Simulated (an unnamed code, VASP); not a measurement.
This is a calculation of AlAs for the unnamed code.

File input.yaml:

```yaml
crystal:
  lattice:
    - [0.0, 2.8304, 2.8304]
    - [2.8304, 0.0, 2.8304]
    - [2.8304, 2.8304, 0.0]
  atoms:
    - { symbol: As, position: [0.25, 0.25, 0.25] }
    - { symbol: Al, position: [0.0, 0.0, 0.0] }
kpoints:
  mp_grid: { grid: [8, 8, 8] }
scf:
  occupations: { method: fermi_dirac, width: 0.1 }
hamiltonian:
  xc: revpbe
  dispersion: d4
  pseudopotentials: { kind: all_electron, lapw: { basis_error: 0.001 } }
output:
  forces: true
  stress: true
  eigenvalues: true
```

Potentials or basis: all-electron LAPW, scalar-relativistic.

The run is started by

```console
$ dft run input.yaml --threads 1 --pin off --max-ram 3072MiB --backend cpu --events-out ev --progress --plain --runs-dir out
```

Task: Translate it to VASP 6.6.1. Potentials there: VASP PAW PBE potentials, release 64 (As, Al).

Result: As run (the cutoff follows the program's own potentials):

INCAR

```
SYSTEM = AlAs
PREC     = Accurate       ! precision mode
ENCUT    = 500            ! plane-wave cutoff, eV
EDIFF    = 1E-6           ! SCF threshold, eV
ISMEAR   = -1             ! smearing method
SIGMA    = 0.1            ! smearing width, eV
LREAL    = .False.        ! projectors in reciprocal space
LASPH    = .True.         ! aspherical terms in the spheres
NELM     = 120            ! most SCF steps
ALGO     = Normal         ! electronic algorithm
ISIF     = 2              ! what is computed and relaxed
LWAVE    = .False.        ! write WAVECAR
LCHARG   = .True.         ! write CHGCAR
GGA      = RE             ! functional
IVDW     = 13             ! dispersion correction
LELF     = .True.         ! ELF
LVHAR    = .True.       
NBANDS   = 11             ! bands
GGA_COMPAT= .False.
```

File KPOINTS:

```
Automatic mesh
0
Gamma
  8 8 8
  0 0 0
```

POSCAR

```
AlAs
1.0
    0.0000000000      2.8304000000      2.8304000000
    2.8304000000      0.0000000000      2.8304000000
    2.8304000000      2.8304000000      0.0000000000
As Al
1 1
Direct
    0.2500000000      0.2500000000      0.2500000000
    0.0000000000      0.0000000000      0.0000000000
```

Potentials or basis: VASP PAW PBE potentials, release 64 (As, Al).

The run is started by

```bash
$ cat potpaw_PBE.64/As/POTCAR potpaw_PBE.64/Al/POTCAR > POTCAR
$ mpirun -np 1 vasp_std > vasp.out
```

Both were run:

|  | VASP | unnamed code | unnamed code less VASP |
| --- | --- | --- | --- |
| gap on the k mesh at the Fermi level (eV) | 1.49 | 1.50 | +0.007 |
| least direct gap on the mesh (eV) | 2.16 | 2.16 | -0.006 |
| pressure (GPa) | -0.6 | -0.7 | -0.14 |

VASP's potentials were made for PBE, not for revPBE. The unnamed code ran all-electron here, and VASP with PAW potentials.

Time and hardware:

- unnamed code: 12 s of wall time on 1 thread of an Intel Xeon at 2.7 GHz, started by `dft run input.yaml --threads 1 --pin off --max-ram 3072MiB --backend cpu --events-out ev --progress --plain --runs-dir out`.

Each run was timed once on a host shared with other jobs, which can slow it. A time includes anything else that the run computed. The unnamed code was a development build.
